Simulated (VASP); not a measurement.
# Bi (R-3m) in VASP: relaxation of cell and atoms with PBEsol

Aim: the relaxation of cell and atoms of Bi with PBEsol.

Program: VASP 6.6.1. These are calculated values, not measurements. Logs are shortened: lines on timing, memory, paths and dates and some standing lists are left out, and cuts for length are marked.

**1. The cell of the first run**

Symmetry: R-3m, No. 166, trigonal system. Conventional cell: a = 4.546 Å, b = 4.546 Å, c = 11.862 Å, α = 90.00°, β = 90.00°, γ = 120.00°. Bi (site symmetry 3m) has 6 Bi at 3.11 to 3.48 Å within 4.1 Å.

**2. Relaxation of cell and atoms, PBEsol**

The input, INCAR:

```
PREC = Accurate
ENCUT = 500
EDIFF = 1E-7
ISMEAR = -1
SIGMA = 0.05
LREAL = F
LASPH = T
NELM = 120
ALGO = Normal
ISIF = 3
LWAVE = F
LCHARG = F
GGA = PS
IBRION = 2
NSW = 80
EDIFFG = -0.01
GGA_COMPAT = F
NELMIN = 4
```

The input, KPOINTS:

```
Automatic mesh
0
Gamma
  10 10 10
```

The input, POSCAR:

```
Bi
1.0
    2.2731689774      1.3124147210      3.9539647457
   -2.2731689774      1.3124147210      3.9539647457
    0.0000000000     -2.6248294421      3.9539647457
Bi
2
Direct
    0.7630000000      0.7630000000      0.7630000000
    0.2370000000      0.2370000000      0.2370000000
```

Potentials or basis: VASP PAW PBE potentials, release 64 (Bi_d).

Started as:

```bash
cat potpaw_PBE.64/Bi_d/POTCAR > POTCAR
mpirun -np 1 vasp_std > vasp.out
```

OUTCAR:

```text
PREC = Accurate
   ENCUT = 500
   EDIFF = 1E-7
   ISMEAR = -1
   LREAL = F
   LASPH = T
   NELM = 120
   ISIF = 3
   GGA = PS
   IBRION = 2
   NSW = 80
   EDIFFG = -0.01
   NELMIN = 4

 ion  position               nearest neighbor table
   1  0.763  0.763  0.763-   2 3.11   2 3.11   2 3.11   2 3.48   2 3.48   2 3.48
   2  0.237  0.237  0.237-   1 3.11   1 3.11   1 3.11   1 3.48   1 3.48   1 3.48

  LATTYP: Found a trigonal (rhomboedric) cell.
 ALAT       =     4.7459000000
 COS(alpha) =     0.5411652831

  Lattice vectors:

 A1 = (   2.2731689774,   1.3124147210,   3.9539647457)
 A2 = (  -2.2731689774,   1.3124147210,   3.9539647457)
 A3 = (   0.0000000000,  -2.6248294421,   3.9539647457)

Analysis of symmetry for initial positions (statically):
=====================================================================
 Subroutine PRICEL returns:
 Original cell was already a primitive cell.

 Routine SETGRP: Setting up the symmetry group for a
 trigonal (rhombohedral) supercell.

 Subroutine GETGRP returns: Found 12 space group operations
 (whereof 12 operations were pure point group operations)
 out of a pool of 12 trial point group operations.

The static configuration has the point symmetry D_3d.

Analysis of symmetry for dynamics (positions and initial velocities):
=====================================================================
 Subroutine PRICEL returns:
 Original cell was already a primitive cell.

 Routine SETGRP: Setting up the symmetry group for a
 trigonal (rhombohedral) supercell.

 Subroutine GETGRP returns: Found 12 space group operations
 (whereof 12 operations were pure point group operations)
 out of a pool of 12 trial point group operations.

The dynamic configuration has the point symmetry D_3d.

 Subroutine INISYM returns: Found 12 space group operations
 (whereof 12 operations are pure point group operations),
 and found     1 'primitive' translations

----------------------------------------------------------------------------------------

                                     Primitive cell

  volume of cell :      70.7761

  direct lattice vectors                    reciprocal lattice vectors
     2.273168977  1.312414721  3.953964746     0.219957251  0.126992378  0.084303567
    -2.273168977  1.312414721  3.953964746    -0.219957251  0.126992378  0.084303567
     0.000000000 -2.624829442  3.953964746     0.000000000 -0.253984756  0.084303567

  length of vectors
     4.745900000  4.745900000  4.745900000     0.267610441  0.267610441  0.267610441

  position of ions in fractional coordinates (direct lattice)
     0.763000000  0.763000000  0.763000000
     0.237000000  0.237000000  0.237000000

  ion indices of the primitive-cell ions
   primitive index   ion index
                 1           1
                 2           2

----------------------------------------------------------------------------------------

 KPOINTS: Automatic mesh

Automatic generation of k-mesh.
 Grid dimensions read from file:
 generate k-points for:   10   10   10

 Generating k-lattice:

  Cartesian coordinates                     Fractional coordinates (reciprocal lattice)
     0.021995725  0.012699238  0.008430357     0.100000000  0.000000000  0.000000000
    -0.021995725  0.012699238  0.008430357     0.000000000  0.100000000  0.000000000
     0.000000000 -0.025398476  0.008430357     0.000000000  0.000000000  0.100000000

  Length of vectors
     0.026761044  0.026761044  0.026761044

  Shift w.r.t. Gamma in fractional coordinates (k-lattice)
     0.000000000  0.000000000  0.000000000

 Subroutine IBZKPT returns following result:
 ===========================================

 Found    116 irreducible k-points:

 Following reciprocal coordinates:
            Coordinates               Weight
  0.000000  0.000000  0.000000      1.000000
  0.100000  0.000000 -0.000000      6.000000
  0.200000  0.000000 -0.000000      6.000000
  0.300000  0.000000 -0.000000      6.000000
  0.400000  0.000000 -0.000000      6.000000
  0.500000  0.000000  0.000000      3.000000
[... 16 lines left out ...]
  0.300000  0.300000 -0.000000      6.000000
  0.400000  0.300000 -0.000000     12.000000
 [... further k-points ...]
   k-points           NKPTS =    116   k-points in BZ     NKDIM =    116   number of bands    NBANDS=     19
   number of dos      NEDOS =    301   number of ions     NIONS =      2
   total plane-waves  NPLWV =  46656
   dimension x,y,z NGX =    36 NGY =   36 NGZ =   36
   dimension x,y,z NGXF=    72 NGYF=   72 NGZF=   72
   ions per type =               2
   NGX,Y,Z   is equivalent  to a cutoff of  12.61, 12.61, 12.61 a.u.
   NGXF,Y,Z  is equivalent  to a cutoff of  25.22, 25.22, 25.22 a.u.
 SYSTEM =  unknown system
   PREC   = accura    normal or accurate (medium, high low for compatibility)
   ISTART =      0    job   : 0-new  1-cont  2-samecut
   ICHARG =      2    charge: 1-file 2-atom 10-const
   ISPIN  =      1    spin polarized calculation?
   LNONCOLLINEAR =      F non collinear calculations
   LSORBIT =      F    spin-orbit coupling
   LASPH  =      T    aspherical Exc in radial PAW
   ENCUT  =  500.0 eV  36.75 Ry    6.06 a.u.   8.65  8.65  8.65*2*pi/ulx,y,z
   NELM   =    120;   NELMIN=  4; NELMDL= -5     # of ELM steps
   EDIFF  = 0.1E-06   stopping-criterion for ELM
   LREAL  =      F    real-space projection
   EDIFFG = -.1E-01   stopping-criterion for IOM
   NSW    =     80    number of steps for IOM
   IBRION =      2    ionic relax: 0-MD 1-quasi-New 2-CG
   NFREE  =      1    steps in history (QN), initial steepest desc. (CG)
   ISIF   =      3    stress and relaxation
   ISYM   =      2    0-nonsym 1-usesym 2-fastsym
   POTIM  = 0.5000    time-step for ionic-motion
   TEBEG  =    0.0;   TEEND  =   0.0 temperature during run
   PSTRESS=    0.0 pullay stress
   NELECT =      30.0000    total number of electrons
   NUPDOWN=      -1.0000    fix difference up-down
   EMIN   =  10.00;   EMAX   =-10.00  energy-range for DOS
   EFERMI =   0.00;   METHOD = LEGACY
   ISMEAR =    -1;   SIGMA  =   0.05  broadening in eV -4-tet -1-fermi 0-gaus
   EFERMI_NEDOS =   21; number of points for ismear=-14 and -15
   IALGO  =     38    algorithm
   IMIX   =      4    mixing-type and parameters
     AMIX     =   0.40;   BMIX     =  1.00
     AMIX_MAG =   1.60;   BMIX_MAG =  1.00
  volume/ion in A,a.u.               =      35.39       238.81
  Fermi-wavevector in a.u.,A,eV,Ry     =   1.229758  2.323906 20.576153  1.512305
  Thomas-Fermi vector in A             =   2.364633
   LORBIT       =      0    0 simple, 1 ext, 2 COOP (PROOUT), +10 PAW based schemes
   GGA     = PS    functional components
   LHFCALC =     F    Hartree Fock is set to
   AEXX    =    0.0000 exact exchange contribution
   IVDW    =     0    specifies the selected vdW correction
   LEPSILON=     F    determine dielectric tensor
   LRPA    =     F    only Hartree local field effects (RPA)
 conjugate gradient relaxation of ions
 non-spin polarized calculation
  energy-cutoff  :      500.00
  volume of cell :       70.78
 maximum number of plane-waves:      1818
   NGX = 17   NGY = 17   NGZ = 17

--------------------------------------- Ionic step        1  -------------------------------------------

 number of electron      29.9999994 magnetization

 Free energy of the ion-electron system (eV)
  ---------------------------------------------------
  ext. energy  EPLUGINS =         0.00000000
  ---------------------------------------------------
  free energy    TOTEN  =        -8.60023137 eV

  energy without entropy =       -8.59796040  energy(sigma->0) =       -8.59909589

------------------------ aborting loop because EDIFF is reached ----------------------------------------

  FORCE on cell =-STRESS in cart. coord.  units (eV):
  Direction    XX          YY          ZZ          XY          YZ          ZX
  --------------------------------------------------------------------------------------
  -------------------------------------------------------------------------------------
  Total       -0.5600554     -0.5600554     -0.7218036      0.0000000      0.0000000      0.0000000
  in kB      -12.6781158    -12.6781158    -16.3396504      0.0000000      0.0000000      0.0000000
  external PRESSURE =     -13.8986273 kB  Pullay stress =       0.0000000 kB
[... 273 lines left out ...]
  energy  without entropy=       -8.6088839779  energy(sigma->0) =       -8.60981704

--------------------------------------- Ionic step        9  -------------------------------------------

 number of electron      30.0000005 magnetization

 Free energy of the ion-electron system (eV)
  ---------------------------------------------------
  ext. energy  EPLUGINS =         0.00000000
  ---------------------------------------------------
  free energy    TOTEN  =        -8.61078890 eV

  energy without entropy =       -8.60891057  energy(sigma->0) =       -8.60984974

 E-fermi :   6.4074     XC(G=0):  -9.8212

 val. band max:        6.3541871559   @ k =  -0.4000   0.5000   0.4000
 cond. band min:       6.4787034822   @ k =   0.4000   0.1000   0.1000
 fundamental gap:      0.1245163263
 Fermi energy:         6.4073960133

 k-point     1 :       0.0000    0.0000    0.0000
  band No.  band energies     occupation
      1     -16.4467      2.00000
      2     -16.4467      2.00000
      3     -16.2881      2.00000
      4     -16.2881      2.00000
      5     -16.2773      2.00000
      6     -16.0948      2.00000
[... 11 lines left out ...]
     18       9.4895      0.00000
     19      11.9497      0.00000
[... 489 lines left out ...]
      3     -16.2831      2.00000
      4     -16.2146      2.00000
      5     -16.2005      2.00000
      6     -16.1656      2.00000
[... 11 lines left out ...]
     18      10.6954      0.00000
     19      11.1381      0.00000

 [... further k-points ...]

------------------------ aborting loop because EDIFF is reached ----------------------------------------

  FORCE on cell =-STRESS in cart. coord.  units (eV):
  Direction    XX          YY          ZZ          XY          YZ          ZX
  --------------------------------------------------------------------------------------
  -------------------------------------------------------------------------------------
  Total        0.0044456      0.0044456      0.0100042      0.0000000     -0.0000000      0.0000000
  in kB        0.1036839      0.1036839      0.2333249      0.0000000     -0.0000000      0.0000000
  external PRESSURE =       0.1468976 kB  Pullay stress =       0.0000000 kB
[... 17 lines left out ...]
  FREE ENERGIE OF THE ION-ELECTRON SYSTEM (eV)
  ---------------------------------------------------
  free  energy   TOTEN  =        -8.6107889044 eV

  energy  without entropy=       -8.6089105672  energy(sigma->0) =       -8.60984974

 reached required accuracy - stopping structural energy minimisation
```

Wall time 13 min (1 thread of Oxide Virtual Turin-like, shared host); peak memory 0.26 GiB.

What came out:

```yaml
Free_energy: -8.6108 eV
Relaxed_volume: 34.35 Å³/atom
Relaxed_cell: a = 4.671 Å, b = 4.671 Å, c = 4.671 Å, α = 57.96°, β = 57.96°, γ = 57.96°
Space_group_after_relaxing_to_0.1_Å: R-3m (No. 166)
Energy_gained_by_relaxing: 5.3 meV/atom
Ionic_steps: 9
Pressure_after_relaxing: 0.0 GPa
Largest_force_after_relaxing: 0.005 eV/Å
Band_gap_on_the_k_mesh: zero (bands 15 and 16 overlap by 0.18 eV)
```

Forces on the atoms (eV/Å):
```
Bi   0.000  0.000 -0.005
Bi   0.000  0.000  0.005
```

Step by step:
```csv
step,energy change (eV),largest force (eV/Å),pressure (GPa),volume (Å³)
1,0.0000,0.1583,-1.39,70.78
2,-0.0064,0.0813,0.94,67.68
3,-0.0098,0.0109,0.03,68.79
4,-0.0102,0.0004,0.02,68.81
5,-0.0105,0.0163,-0.01,68.83
6,-0.0105,0.0188,-0.02,68.83
7,-0.0105,0.0196,-0.02,68.84
8,-0.0105,0.0144,-0.01,68.79
9,-0.0106,0.0049,0.01,68.70
```

Final structure:
```yaml
crystal:
  lattice:
    - [2.26315, 1.30663, 3.87182]
    - [-2.26315, 1.30663, 3.87182]
    - [0.00000, -2.61326, 3.87182]
  atoms:
    - { symbol: Bi, position: [0.76327, 0.76327, 0.76327] }
    - { symbol: Bi, position: [0.23673, 0.23673, 0.23673] }
```

Levels at points of the mesh, in eV from the Fermi level:
| k point | band 12 | band 13 | band 14 | band 15 | band 16 | band 17 | band 18 | band 19 |
| --- | --- | --- | --- | --- | --- | --- | --- | --- |
| (0.00, 0.00, 0.00) | -7.37 | -1.47 | -1.23 | -1.23 | 2.76 | 3.08 | 3.08 | 5.54 |
| (0.50, 0.00, 0.00) | -10.63 | -1.12 | -1.01 | -0.26 | -0.23 | 0.42 | 0.83 | 7.72 |
| (0.50, 0.50, 0.00) | -9.41 | -4.85 | -3.10 | -2.98 | 2.42 | 5.09 | 5.43 | 7.03 |
| (0.50, 0.50, 0.50) | -10.12 | -0.84 | -0.52 | -0.52 | 0.54 | 0.54 | 0.59 | 7.26 |

Caveat: the PAW data sets were made with another functional, which shifts forces and pressure a little; spin-orbit coupling is left out, which moves the levels of the heavy elements.

The gap in the log of VASP goes by the Fermi energy; the results here count the filled bands.